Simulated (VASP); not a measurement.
# ZrS2 in VASP: single point with PBE+D3(BJ)

Aim: the single point of ZrS2 with PBE+D3(BJ).

Everything below comes from runs of VASP 6.6.1. Logs are shortened: lines on timing, memory, paths and dates and some standing lists are left out, and cuts for length are marked.

**1. The cell of the first run**

The cell holds a slab with vacuum, 3 atoms: a = 3.656 Å, b = 3.656 Å, c = 24.060 Å, α = 90.00°, β = 90.00°, γ = 120.00°.

**2. Single point, PBE+D3(BJ)**

Contents of INCAR:

```
SYSTEM = ZrS2
  ALGO = Normal
  DIPOL = 0.5 0.5 0.621
  EDIFF = 1E-6
  ENCUT = 400
  GGA = PE
  GGA_COMPAT = .False.
  IDIPOL = 3
  ISIF = 2
  ISMEAR = 0
  IVDW = 12
  LASPH = .True.
  LCHARG = .False.
  LDIPOL = .True.
  LREAL = .False.
  LWAVE = .False.
  NBANDS = 19
  NELM = 120
  NELMDL = -8
  PREC = Accurate
  SIGMA = 0.04
```

Contents of KPOINTS:

```
k-points
0
Gamma
  12 12 1
  0 0 0
```

Contents of POSCAR:

```
ZrS2
1.0
    3.6564276499      0.0000000000      0.0000000000
   -1.8282138249      3.1665592319      0.0000000000
    0.0000000000      0.0000000000     24.0600000000
S Zr
2 1
Direct
    0.0000000000      0.0000000000      0.5607663945
    0.6666666667      0.3333333333      0.6815611901
    0.3333333333      0.6666666667      0.6211104816
```

Potentials or basis: VASP PAW PBE potentials, release 64 (S, Zr_sv).

Started as:

```console
$ cat potpaw_PBE.64/S/POTCAR potpaw_PBE.64/Zr_sv/POTCAR > POTCAR
$ mpirun -np 1 vasp_std > vasp.out
```

OUTCAR:

```text
SYSTEM = ZrS2
   EDIFF = 1E-6
   ENCUT = 400
   GGA = PE
   ISIF = 2
   ISMEAR = 0
   IVDW = 12
   LASPH = .True.
   LREAL = .False.
   NELM = 120
   NELMDL = -8
   PREC = Accurate
 IVDW          = 12

 ion  position               nearest neighbor table
   1  0.000  0.000  0.561-   3 2.56   3 2.56   3 2.56
   2  0.667  0.333  0.682-   3 2.56   3 2.56   3 2.56
   3  0.333  0.667  0.621-   1 2.56   1 2.56   1 2.56   2 2.56   2 2.56   2 2.56

  LATTYP: Found a hexagonal cell.
 ALAT       =     3.6564276499
 C/A-ratio  =     6.5801931020

  Lattice vectors:

 A1 = (   3.6564276499,   0.0000000000,   0.0000000000)
 A2 = (  -1.8282138249,   3.1665592319,   0.0000000000)
 A3 = (   0.0000000000,   0.0000000000,  24.0600000000)

Analysis of symmetry for initial positions (statically):
=====================================================================
 Subroutine PRICEL returns:
 Original cell was already a primitive cell.

 Routine SETGRP: Setting up the symmetry group for a
 hexagonal supercell.

 Subroutine GETGRP returns: Found  6 space group operations
 (whereof  6 operations were pure point group operations)
 out of a pool of 24 trial point group operations.

The static configuration has the point symmetry C_3v.

Analysis of symmetry for dynamics (positions and initial velocities):
=====================================================================
 Subroutine PRICEL returns:
 Original cell was already a primitive cell.

 Routine SETGRP: Setting up the symmetry group for a
 hexagonal supercell.

 Subroutine GETGRP returns: Found  6 space group operations
 (whereof  6 operations were pure point group operations)
 out of a pool of 24 trial point group operations.

The dynamic configuration has the point symmetry C_3v.

 Subroutine INISYM returns: Found  6 space group operations
 (whereof  6 operations are pure point group operations),
 and found     1 'primitive' translations

----------------------------------------------------------------------------------------

                                     Primitive cell

  volume of cell :     278.5738

  direct lattice vectors                    reciprocal lattice vectors
     3.656427650  0.000000000  0.000000000     0.273490985  0.157900094  0.000000000
    -1.828213825  3.166559232  0.000000000     0.000000000  0.315800188  0.000000000
     0.000000000  0.000000000 24.060000000     0.000000000  0.000000000  0.041562760
[... 85 lines left out ...]
   NFREE  =      0    steps in history (QN), initial steepest desc. (CG)
   ISIF   =      2    stress and relaxation
   ISYM   =      2    0-nonsym 1-usesym 2-fastsym
   POTIM  = 0.5000    time-step for ionic-motion
   TEBEG  =    0.0;   TEEND  =   0.0 temperature during run
   PSTRESS=    0.0 pullay stress
   NELECT =      24.0000    total number of electrons
   NUPDOWN=      -1.0000    fix difference up-down
   EMIN   =  10.00;   EMAX   =-10.00  energy-range for DOS
   EFERMI =   0.00;   METHOD = LEGACY
   ISMEAR =     0;   SIGMA  =   0.04  broadening in eV -4-tet -1-fermi 0-gaus
   EFERMI_NEDOS =   21; number of points for ismear=-14 and -15
   IALGO  =     38    algorithm
   IMIX   =      4    mixing-type and parameters
     AMIX     =   0.40;   BMIX     =  1.00
     AMIX_MAG =   1.60;   BMIX_MAG =  1.00
  volume/ion in A,a.u.               =      92.86       626.64
  Fermi-wavevector in a.u.,A,eV,Ry     =   0.723045  1.366356  7.113040  0.522794
  Thomas-Fermi vector in A             =   1.813161
   LORBIT       =      0    0 simple, 1 ext, 2 COOP (PROOUT), +10 PAW based schemes
   GGA     = PE    functional components
   LHFCALC =     F    Hartree Fock is set to
   AEXX    =    0.0000 exact exchange contribution
   IVDW    =    12    specifies the selected vdW correction
   LEPSILON=     F    determine dielectric tensor
   LRPA    =     F    only Hartree local field effects (RPA)
 non-spin polarized calculation
 Gauss-broadening in eV      SIGMA  =   0.04
  energy-cutoff  :      400.00
  volume of cell :      278.57
 maximum number of plane-waves:      5110
 NGX is ok and might be reduce to    24
   NGX = 11   NGY = 11   NGZ = 79

 dipolmoment           0.000000      0.000000     -0.000002 electrons x Angstroem

 number of electron      24.0000006 magnetization

 dipolmoment           0.000000      0.000000      0.000523 electrons x Angstroem

 Free energy of the ion-electron system (eV)
  ---------------------------------------------------
  ext. energy  EPLUGINS =         0.00000000
  ---------------------------------------------------
  free energy    TOTEN  =       -21.42861943 eV

  energy without entropy =      -21.42861943  energy(sigma->0) =      -21.42861943

 E-fermi :  -3.4099     XC(G=0):  -2.7491

 val. band max:       -3.7389207474   @ k =   0.0000   0.0000   0.0000
 cond. band min:      -2.6058111392   @ k =   0.5000   0.0000   0.0000
 fundamental gap:      1.1331096082
 Fermi energy:        -3.4099282351

 k-point     1 :       0.0000    0.0000    0.0000
  band No.  band energies     occupation
      1     -52.5936      2.00000
      2     -30.6601      2.00000
      3     -30.5022      2.00000
      4     -30.5022      2.00000
      5     -16.1578      2.00000
      6     -15.0040      2.00000
[... 395 lines left out ...]
      6     -14.9812      2.00000
[... 11 lines left out ...]
     18       4.8985      0.00000
     19       5.3519      0.00000

------------------------ aborting loop because EDIFF is reached ----------------------------------------

 vacuum level on the upper side and lower side of the slab       (xc-potential included)        -0.061        -0.064

 Edisp (eV)   -0.73441

 E8    (eV) :    -0.3332

  FORCE on cell =-STRESS in cart. coord.  units (eV):
  Direction    XX          YY          ZZ          XY          YZ          ZX
  --------------------------------------------------------------------------------------
  -------------------------------------------------------------------------------------
  Total      -0.14858    -0.14858     0.04315    -0.00000     0.00000    -0.00000
  in kB      -0.85453    -0.85453     0.24819    -0.00000     0.00000    -0.00000
  external pressure =       -0.49 kB  Pullay stress =        0.00 kB

 VOLUME and BASIS-vectors are now :
 -----------------------------------------------------------------------------
  energy-cutoff  :      400.00
  volume of cell :      278.57
      direct lattice vectors                 reciprocal lattice vectors
     3.656427650  0.000000000  0.000000000     0.273490985  0.157900094  0.000000000
    -1.828213825  3.166559232  0.000000000     0.000000000  0.315800188  0.000000000
     0.000000000  0.000000000 24.060000000     0.000000000  0.000000000  0.041562760

 POSITION                                       TOTAL-FORCE (eV/Angst)
 -----------------------------------------------------------------------------------
      0.00000      0.00000     13.49204        -0.000000      0.000000     -0.040946
      1.82821      1.05552     16.39836         0.000000      0.000000      0.020257
     -0.00000      2.11104     14.94392        -0.000000      0.000000      0.020689
 -----------------------------------------------------------------------------------
    total drift:                                0.000000     -0.000000     -0.000272

  FREE ENERGIE OF THE ION-ELECTRON SYSTEM (eV)
  ---------------------------------------------------
  free  energy   TOTEN  =       -22.1630303057 eV

  energy  without entropy=      -22.1630303057  energy(sigma->0) =      -22.16303031

 vacuum level on the upper side and lower side of the slab         2.583         2.576
```

OSZICAR:

```text
N       E                     dE             d eps       ncg     rms          rms(c)
DAV:   1     0.128176364853E+03    0.12818E+03   -0.95483E+03   970   0.777E+02
DAV:   2    -0.701716597056E+01   -0.13519E+03   -0.13281E+03   985   0.193E+02
DAV:   3    -0.231980580440E+02   -0.16181E+02   -0.16129E+02  1267   0.559E+01
DAV:   4    -0.235546849399E+02   -0.35663E+00   -0.35586E+00  1019   0.886E+00
[... 16 lines left out ...]
DAV:  21    -0.214285971926E+02   -0.32790E-04   -0.10288E-06   798   0.309E-03    0.155E-03
DAV:  22    -0.214286105295E+02   -0.13337E-04   -0.36297E-07   779   0.172E-03    0.404E-04
DAV:  23    -0.214286171875E+02   -0.66581E-05   -0.23166E-07   736   0.123E-03    0.294E-04
DAV:  24    -0.214286187066E+02   -0.15190E-05   -0.30428E-08   702   0.499E-04    0.168E-04
DAV:  25    -0.214286194257E+02   -0.71911E-06   -0.17378E-08   629   0.358E-04
   1 F= -.22163030E+02 E0= -.22163030E+02  d E =-.130970E-32
```

Wall time 93 s (1 thread of Intel Xeon (Emerald Rapids), shared host); peak memory 0.32 GiB.

Results:

| Item | Value |
| --- | --- |
| Free energy | -22.1630 eV |
| Largest force | 0.041 eV/Å |
| Band gap on the k mesh | 1.13 eV (least direct gap 1.69 eV) |
| Dispersion energy per atom | -0.245 eV |

Forces on the atoms (eV/Å):
```
S    0.000  0.000 -0.041
S    0.000  0.000  0.020
Zr   0.000  0.000  0.021
```
